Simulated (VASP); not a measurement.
# CmAs (Fm-3m) in VASP: further runs

CmAs is run at these levels: PBE; tasks: single point.

Everything below comes from runs of VASP 6.6.1. Logs are shortened: lines on timing, memory, paths and dates and some standing lists are left out, and cuts for length are marked.

## 1. The cell of the first run

Symmetry: Fm-3m, No. 225, cubic system. Conventional cell: a = 5.901 Å, b = 5.901 Å, c = 5.901 Å, α = 90.00°, β = 90.00°, γ = 90.00°. Cm (site symmetry m-3m) has 6 As at 2.95 Å within 3.9 Å. Within 3.9 Å of As (site symmetry m-3m) lie 6 Cm at 2.95 Å.

## 2. Single point, PBE, collinear spin

Input file INCAR:

```
PREC     = Accurate       # precision mode
ENCUT    = 400            # plane-wave cutoff, eV
EDIFF    = 1E-6           # SCF threshold, eV
ISMEAR   = 0              # smearing method
SIGMA    = 0.05           # smearing width, eV
LREAL    = F              # projectors in reciprocal space
LASPH    = T              # aspherical terms in the spheres
NELM     = 100            # most SCF steps
ALGO     = Normal         # electronic algorithm
ISIF     = 2              # what is computed and relaxed
LWAVE    = F              # write WAVECAR
LCHARG   = F              # write CHGCAR
ISPIN    = 2              # spin polarisation
MAGMOM   = 7 0            # initial moments
LORBIT   = 11             # projections on sites
LMAXMIX  = 6              # l up to which the mixer works
GGA      = PE             # functional
NBANDS   = 22             # bands
ADDGRID  = F
```

Input file KPOINTS:

```
regular mesh
0
Gamma
  2 2 2
```

Input file POSCAR:

```
CmAs
1.0
    0.0000000000      2.9505000000      2.9505000000
    2.9505000000      0.0000000000      2.9505000000
    2.9505000000      2.9505000000      0.0000000000
Cm As
1 1
Direct
    0.5000000000      0.5000000000      0.5000000000
    0.0000000000      0.0000000000      0.0000000000
```

Potentials or basis: VASP PAW PBE potentials, release 64 (Cm, As).

Run with:

```bash
> cat potpaw_PBE.64/Cm/POTCAR potpaw_PBE.64/As/POTCAR > POTCAR
> mpirun -np 1 vasp_std > vasp.out
```

OUTCAR:

```text
PREC = Accurate
   ENCUT = 400
   EDIFF = 1E-6
   ISMEAR = 0
   LREAL = F
   LASPH = T
   NELM = 100
   ISIF = 2
   ISPIN = 2
   LORBIT = 11
   GGA = PE

 Found      3 irreducible k-points:

 Following reciprocal coordinates:
            Coordinates               Weight
  0.000000  0.000000  0.000000      1.000000
  0.500000  0.000000  0.000000      4.000000
  0.500000  0.500000  0.000000      3.000000
   k-points           NKPTS =      3   k-points in BZ     NKDIM =      3   number of bands    NBANDS=     22
   number of dos      NEDOS =    301   number of ions     NIONS =      2
   total plane-waves  NPLWV =  21952
   dimension x,y,z NGX =    28 NGY =   28 NGZ =   28
   dimension x,y,z NGXF=    56 NGYF=   56 NGZF=   56
   ions per type =               1   1
   NGX,Y,Z   is equivalent  to a cutoff of  11.16, 11.16, 11.16 a.u.
   NGXF,Y,Z  is equivalent  to a cutoff of  22.31, 22.31, 22.31 a.u.
 SYSTEM =  unknown system
   PREC   = accura    normal or accurate (medium, high low for compatibility)
   ISTART =      0    job   : 0-new  1-cont  2-samecut
   ICHARG =      2    charge: 1-file 2-atom 10-const
   ISPIN  =      2    spin polarized calculation?
   LNONCOLLINEAR =      F non collinear calculations
   LSORBIT =      F    spin-orbit coupling
   LASPH  =      T    aspherical Exc in radial PAW
   ENCUT  =  400.0 eV  29.40 Ry    5.42 a.u.   6.80  6.80  6.80*2*pi/ulx,y,z
   NELM   =    100;   NELMIN=  2; NELMDL= -5     # of ELM steps
   EDIFF  = 0.1E-05   stopping-criterion for ELM
   LREAL  =      F    real-space projection
   EDIFFG = 0.1E-04   stopping-criterion for IOM
   NSW    =      0    number of steps for IOM
   IBRION =     -1    ionic relax: 0-MD 1-quasi-New 2-CG
   NFREE  =      0    steps in history (QN), initial steepest desc. (CG)
   ISIF   =      2    stress and relaxation
   ISYM   =      2    0-nonsym 1-usesym 2-fastsym
   POTIM  = 0.5000    time-step for ionic-motion
   TEBEG  =    0.0;   TEEND  =   0.0 temperature during run
   PSTRESS=    0.0 pullay stress
   NELECT =      23.0000    total number of electrons
   NUPDOWN=      -1.0000    fix difference up-down
   EMIN   =  10.00;   EMAX   =-10.00  energy-range for DOS
   EFERMI =   0.00;   METHOD = LEGACY
   ISMEAR =     0;   SIGMA  =   0.05  broadening in eV -4-tet -1-fermi 0-gaus
   EFERMI_NEDOS =   21; number of points for ismear=-14 and -15
   IALGO  =     38    algorithm
   IMIX   =      4    mixing-type and parameters
     AMIX     =   0.40;   BMIX     =  1.00
     AMIX_MAG =   1.60;   BMIX_MAG =  1.00
  volume/ion in A,a.u.               =      25.69       173.33
  Fermi-wavevector in a.u.,A,eV,Ry     =   1.252406  2.366704 21.341023  1.568521
  Thomas-Fermi vector in A             =   2.386308
   LORBIT       =     11    0 simple, 1 ext, 2 COOP (PROOUT), +10 PAW based schemes
   GGA     = PE    functional components
   LHFCALC =     F    Hartree Fock is set to
   AEXX    =    0.0000 exact exchange contribution
   IVDW    =     0    specifies the selected vdW correction
   LEPSILON=     F    determine dielectric tensor
   LRPA    =     F    only Hartree local field effects (RPA)
 spin polarized calculation
 Gauss-broadening in eV      SIGMA  =   0.05
  energy-cutoff  :      400.00
  volume of cell :       51.37
 maximum number of plane-waves:       941
 NGX is ok and might be reduce to    28
   NGX = 13   NGY = 13   NGZ = 13

 number of electron      22.9999998 magnetization       6.2499638

 Free energy of the ion-electron system (eV)
  ---------------------------------------------------
  ext. energy  EPLUGINS =         0.00000000
  ---------------------------------------------------
  free energy    TOTEN  =       -24.24235406 eV

  energy without entropy =      -24.23177551  energy(sigma->0) =      -24.23706479

 E-fermi :   7.5601     XC(G=0): -10.5688

 val. band max:        7.5601074473   @ k =   0.5000   0.5000   0.0000
 cond. band min:       7.5601079697   @ k =   0.5000   0.5000   0.0000
 fundamental gap:      0.0000005224
 Fermi energy:         7.5601077085

 spin component 1

 k-point     1 :       0.0000    0.0000    0.0000
  band No.  band energies     occupation
      1     -44.2428      1.00000
      2     -13.9674      1.00000
      3     -13.9674      1.00000
      4     -13.9674      1.00000
      5      -3.6835      1.00000
      6       4.5318      1.00000
      7       4.5318      1.00000
      8       4.5318      1.00000
      9       4.8929      1.00000
     10       5.1141      1.00000
     11       5.1141      1.00000
     12       5.1141      1.00000
     13       8.6115      0.00000
     14       8.6115      0.00000
     15       8.6115      0.00000
     16       8.6673      0.00000
     17       8.6673      0.00000
     18       8.6673      0.00000
     19       9.6107      0.00000
     20       9.6107      0.00000
     21      10.0255      0.00000
     22      15.4250      0.00000

 k-point     2 :       0.5000    0.0000    0.0000
  band No.  band energies     occupation
      1     -44.2370      1.00000
      2     -14.3015      1.00000
      3     -13.9929      1.00000
      4     -13.9929      1.00000
      5      -1.9628      1.00000
      6       2.7172      1.00000
      7       4.9233      1.00000
      8       4.9233      1.00000
      9       4.9466      1.00000
     10       5.0463      1.00000
     11       5.0463      1.00000
     12       5.1223      1.00000
     13       5.1301      1.00000
     14       5.1566      1.00000
     15       5.1566      1.00000
     16      11.4292      0.00000
     17      11.4292      0.00000
     18      11.4909      0.00000
     19      11.7060      0.00000
     20      15.5255      0.00000
     21      15.5255      0.00000
     22      16.5232      0.00000

 k-point     3 :       0.5000    0.5000    0.0000
  band No.  band energies     occupation
      1     -44.2351      1.00000
      2     -14.2307      1.00000
      3     -14.0733      1.00000
      4     -14.0733      1.00000
      5      -2.7484      1.00000
      6       4.6380      1.00000
      7       4.6380      1.00000
      8       4.9498      1.00000
      9       4.9929      1.00000
     10       5.0148      1.00000
     11       5.0148      1.00000
     12       5.0910      1.00000
     13       5.2590      1.00000
     14       6.6369      1.00000
     15       7.5601      0.50000
     16       7.5601      0.50000
     17      10.4518      0.00000
     18      10.8964      0.00000
     19      12.4897      0.00000
     20      12.4897      0.00000
     21      13.3912      0.00000
     22      17.6697      0.00000
 Fermi energy:         7.5601077085

 spin component 2

 k-point     1 :       0.0000    0.0000    0.0000
  band No.  band energies     occupation
      1     -40.6679      1.00000
      2     -11.3934      1.00000
      3     -11.3934      1.00000
      4     -11.3934      1.00000
      5      -3.8623      1.00000
      6       6.5714      1.00000
      7       6.5714      1.00000
      8       6.5714      1.00000
      9       8.4236      0.00000
     10       8.9255      0.00000
     11       8.9255      0.00000
     12       8.9255      0.00000
     13       9.3664      0.00000
     14       9.3664      0.00000
     15       9.3664      0.00000
     16      10.1573      0.00000
     17      10.1573      0.00000
     18      10.1573      0.00000
     19      10.3886      0.00000
     20      10.4472      0.00000
     21      10.4472      0.00000
     22      15.9145      0.00000

 k-point     2 :       0.5000    0.0000    0.0000
  band No.  band energies     occupation
      1     -40.6600      1.00000
      2     -11.8936      1.00000
      3     -11.4237      1.00000
      4     -11.4237      1.00000
      5      -2.0687      1.00000
      6       2.8510      1.00000
      7       5.2181      1.00000
      8       5.2181      1.00000
      9       8.3391      0.00000
     10       8.5330      0.00000
     11       8.5330      0.00000
     12       8.7510      0.00000
     13       8.7510      0.00000
     14       8.8761      0.00000
     15       8.9401      0.00000
     16      12.3377      0.00000
     17      12.4742      0.00000
     18      12.6069      0.00000
     19      12.6069      0.00000
     20      15.9728      0.00000
     21      15.9728      0.00000
     22      17.4871      0.00000

 k-point     3 :       0.5000    0.5000    0.0000
  band No.  band energies     occupation
      1     -40.6572      1.00000
      2     -11.7580      1.00000
      3     -11.5388      1.00000
      4     -11.5388      1.00000
      5      -3.0082      1.00000
      6       5.3678      1.00000
      7       6.3396      1.00000
      8       6.3396      1.00000
      9       7.1919      1.00000
     10       8.6350      0.00000
     11       8.6350      0.00000
     12       8.7199      0.00000
     13       8.7199      0.00000
     14       8.8617      0.00000
     15       9.5588      0.00000
     16       9.5588      0.00000
     17      11.1573      0.00000
     18      11.8825      0.00000
     19      13.9116      0.00000
     20      13.9116      0.00000
     21      14.5016      0.00000
     22      17.8683      0.00000

------------------------ aborting loop because EDIFF is reached ----------------------------------------

  FORCE on cell =-STRESS in cart. coord.  units (eV):
  Direction    XX          YY          ZZ          XY          YZ          ZX
  --------------------------------------------------------------------------------------
  -------------------------------------------------------------------------------------
  Total       -0.7158824     -0.7158824     -0.7158824     -0.0000000     -0.0000000      0.0000000
  in kB      -22.3272590    -22.3272590    -22.3272590     -0.0000000     -0.0000000      0.0000000
  external PRESSURE =     -22.3272590 kB  Pullay stress =       0.0000000 kB

 VOLUME and BASIS-vectors are now :
 -----------------------------------------------------------------------------
  energy-cutoff  :      400.00
  volume of cell :       51.37
      direct lattice vectors                 reciprocal lattice vectors
     0.000000000  2.950500000  2.950500000    -0.169462803  0.169462803  0.169462803
     2.950500000  0.000000000  2.950500000     0.169462803 -0.169462803  0.169462803
     2.950500000  2.950500000  0.000000000     0.169462803  0.169462803 -0.169462803

 POSITION                                       TOTAL-FORCE (eV/Angst)
 -----------------------------------------------------------------------------------
      2.95050      2.95050      2.95050        -0.000000     -0.000000     -0.000000
      0.00000      0.00000      0.00000         0.000000      0.000000      0.000000
 -----------------------------------------------------------------------------------
    total drift:                                0.000000      0.000000      0.000000

  FREE ENERGIE OF THE ION-ELECTRON SYSTEM (eV)
  ---------------------------------------------------
  free  energy   TOTEN  =       -24.2423540638 eV

  energy  without entropy=      -24.2317755092  energy(sigma->0) =      -24.23706479

 total charge

# of ion       s       p       d       f       tot
--------------------------------------------------
    1        2.111   6.254   0.774   7.023  16.162
    2        1.202   1.612   0.027   0.000   2.842
--------------------------------------------------
tot          3.313   7.866   0.801   7.023  19.003

 magnetization (x)

# of ion       s       p       d       f       tot
--------------------------------------------------
    1        0.013  -0.120   0.074   6.467   6.434
    2       -0.012  -0.219   0.002   0.000  -0.230
--------------------------------------------------
tot          0.000  -0.339   0.076   6.467   6.204
```

Run time: 41 s. Hardware: 1 thread of AMD EPYC 7R13 (Zen 3), shared host; peak memory 0.15 GiB.

No test shows these settings to be converged.

Results:

```yaml
Free_energy: -24.2424 eV
Pressure: -2.2 GPa
Net_moment: 6.25 μB per cell
Site_moments: Cm +6.43; As -0.23 μB
Valence_electrons_inside_the_program's_atomic_spheres: Cm 16.16; As 2.84
```

Caveat: the k points lie up to 0.92 Å⁻¹ apart, too coarse for converged energies, forces and pressures; the magnetic or orbital state may not be the lowest; spin-orbit coupling is left out, which moves the levels of the heavy elements.

## 3. Single point, PBE, collinear spin

INCAR, as its differences from that of step 2:

```diff
@@ -1,3 +1,3 @@
 PREC     = Accurate       # precision mode
-ENCUT    = 400            # plane-wave cutoff, eV
+ENCUT    = 460            # plane-wave cutoff, eV
 EDIFF    = 1E-6           # SCF threshold, eV
```

KPOINTS is that of step 2.

POSCAR is that of step 2.

Potentials or basis: VASP PAW PBE potentials, release 64 (Cm, As).

Run with:

```bash
> cat potpaw_PBE.64/Cm/POTCAR potpaw_PBE.64/As/POTCAR > POTCAR
> mpirun -np 1 vasp_std > vasp.out
```

Run time: 31 s. Hardware: 1 thread of AMD EPYC 7R13 (Zen 3), shared host; peak memory 0.17 GiB.

These settings weren't tested for convergence.

Results:

```yaml
Free_energy: -24.2401 eV
Pressure: -3.4 GPa
Net_moment: 6.25 μB per cell
Site_moments: Cm +6.43; As -0.23 μB
Valence_electrons_inside_the_program's_atomic_spheres: Cm 16.15; As 2.84
```

Caveat: the k points lie up to 0.92 Å⁻¹ apart, too coarse for converged energies, forces and pressures; the magnetic or orbital state may not be the lowest; spin-orbit coupling is left out, which moves the levels of the heavy elements.

## 4. Single point, PBE, collinear spin

INCAR, as its differences from that of step 3:

```diff
@@ -1,3 +1,3 @@
 PREC     = Accurate       # precision mode
-ENCUT    = 460            # plane-wave cutoff, eV
+ENCUT    = 520            # plane-wave cutoff, eV
 EDIFF    = 1E-6           # SCF threshold, eV
```

KPOINTS is that of step 3.

POSCAR is that of step 3.

Run with:

```bash
> cat potpaw_PBE.64/Cm/POTCAR potpaw_PBE.64/As/POTCAR > POTCAR
> mpirun -np 1 vasp_std > vasp.out
```

It took 32 s on 1 thread of AMD EPYC 7R13 (Zen 3), shared host; peak memory 0.18 GiB.

These settings weren't tested for convergence.

Results:

```
Free energy                                           : -24.2411 eV
Pressure                                              : -3.3 GPa
Net moment                                            : 6.25 μB per cell
Site moments                                          : Cm +6.44; As -0.23 μB
Valence electrons inside the program's atomic spheres : Cm 16.15; As 2.84
```

Caveat: the k points lie up to 0.92 Å⁻¹ apart, too coarse for converged energies, forces and pressures; the magnetic or orbital state may not be the lowest; spin-orbit coupling is left out, which moves the levels of the heavy elements.

## 5. Single point, PBE, collinear spin

INCAR, as its differences from that of step 4:

```diff
@@ -1,3 +1,3 @@
 PREC     = Accurate       # precision mode
-ENCUT    = 520            # plane-wave cutoff, eV
+ENCUT    = 280            # plane-wave cutoff, eV
 EDIFF    = 1E-6           # SCF threshold, eV
```

Input file KPOINTS:

```
regular mesh
0
Gamma
  3 3 3
```

POSCAR is that of step 4.

Potentials or basis: VASP PAW PBE potentials, release 64 (Cm, As).

Run with:

```bash
> cat potpaw_PBE.64/Cm/POTCAR potpaw_PBE.64/As/POTCAR > POTCAR
> mpirun -np 1 vasp_std > vasp.out
```

OUTCAR:

```text
PREC = Accurate
   ENCUT = 280
   EDIFF = 1E-6
   ISMEAR = 0
   LREAL = F
   LASPH = T
   NELM = 100
   ISIF = 2
   ISPIN = 2
   LORBIT = 11
   GGA = PE

 Found      4 irreducible k-points:

 Following reciprocal coordinates:
            Coordinates               Weight
  0.000000  0.000000  0.000000      1.000000
  0.333333  0.000000  0.000000      8.000000
  0.333333  0.333333  0.000000      6.000000
 -0.333333  0.333333  0.000000     12.000000
   k-points           NKPTS =      4   k-points in BZ     NKDIM =      4   number of bands    NBANDS=     22
   number of dos      NEDOS =    301   number of ions     NIONS =      2
   total plane-waves  NPLWV =  13824
   dimension x,y,z NGX =    24 NGY =   24 NGZ =   24
   dimension x,y,z NGXF=    48 NGYF=   48 NGZF=   48
   ions per type =               1   1
   NGX,Y,Z   is equivalent  to a cutoff of   9.56,  9.56,  9.56 a.u.
   NGXF,Y,Z  is equivalent  to a cutoff of  19.12, 19.12, 19.12 a.u.
 SYSTEM =  unknown system
   PREC   = accura    normal or accurate (medium, high low for compatibility)
   ISTART =      0    job   : 0-new  1-cont  2-samecut
[... 267 lines left out ...]

------------------------ aborting loop because EDIFF is reached ----------------------------------------

  FORCE on cell =-STRESS in cart. coord.  units (eV):
  Direction    XX          YY          ZZ          XY          YZ          ZX
  --------------------------------------------------------------------------------------
  -------------------------------------------------------------------------------------
  Total       -0.0953105     -0.0953105     -0.0953105      0.0000000      0.0000000     -0.0000000
  in kB       -2.9725874     -2.9725874     -2.9725874      0.0000000      0.0000000     -0.0000000
  external PRESSURE =      -2.9725874 kB  Pullay stress =       0.0000000 kB

 VOLUME and BASIS-vectors are now :
 -----------------------------------------------------------------------------
  energy-cutoff  :      280.00
  volume of cell :       51.37
      direct lattice vectors                 reciprocal lattice vectors
     0.000000000  2.950500000  2.950500000    -0.169462803  0.169462803  0.169462803
     2.950500000  0.000000000  2.950500000     0.169462803 -0.169462803  0.169462803
     2.950500000  2.950500000  0.000000000     0.169462803  0.169462803 -0.169462803

 POSITION                                       TOTAL-FORCE (eV/Angst)
 -----------------------------------------------------------------------------------
      2.95050      2.95050      2.95050         0.000000     -0.000000      0.000000
      0.00000      0.00000      0.00000        -0.000000      0.000000     -0.000000
 -----------------------------------------------------------------------------------
    total drift:                               -0.000000     -0.000000      0.000000

  FREE ENERGIE OF THE ION-ELECTRON SYSTEM (eV)
  ---------------------------------------------------
  free  energy   TOTEN  =       -24.8808034217 eV

  energy  without entropy=      -24.8758100446  energy(sigma->0) =      -24.87830673

 total charge

# of ion       s       p       d       f       tot
--------------------------------------------------
    1        2.149   6.303   0.738   6.985  16.176
    2        1.205   1.646   0.019   0.000   2.869
--------------------------------------------------
tot          3.353   7.949   0.757   6.985  19.045

 magnetization (x)

# of ion       s       p       d       f       tot
--------------------------------------------------
    1        0.017  -0.102   0.202   6.606   6.724
    2       -0.013  -0.112   0.012   0.000  -0.113
--------------------------------------------------
tot          0.004  -0.213   0.213   6.606   6.610
```

stdout:

```text
POSCAR found type information on POSCAR CmAs
 POSCAR found :  2 types and       2 ions
 scaLAPACK will be used
 LDA part: xc-table for (Slater+PW92), standard interpolation
 POSCAR, INCAR and KPOINTS ok, starting setup
 FFT: planning ... GRIDC
 FFT: planning ... GRID_SOFT
 FFT: planning ... GRID
 WAVECAR not read
 entering main loop
```

Wall time 25 s (1 thread of AMD EPYC 7R13 (Zen 3), shared host); peak memory 0.13 GiB.

These settings weren't tested for convergence.

Results:

```yaml
Free_energy: -24.8808 eV
Band_gap_on_the_k_mesh: zero (filled and empty bands overlap)
Net_moment: 7.00 μB per cell
Site_moments: Cm +6.72; As -0.11 μB
Valence_electrons_inside_the_program's_atomic_spheres: Cm 16.18; As 2.87
```

Caveat: the k points lie up to 0.61 Å⁻¹ apart, too coarse for converged energies and pressures of a metal; the cutoff is under 1.25 times the usual one of these potentials, so pressure, stress and relaxed cells hold a basis-set (Pulay) error; the magnetic or orbital state may not be the lowest; spin-orbit coupling is left out, which moves the levels of the heavy elements.

[end of part 1 of 2]

The gap in the log of VASP goes by the Fermi energy; the results here count the filled bands.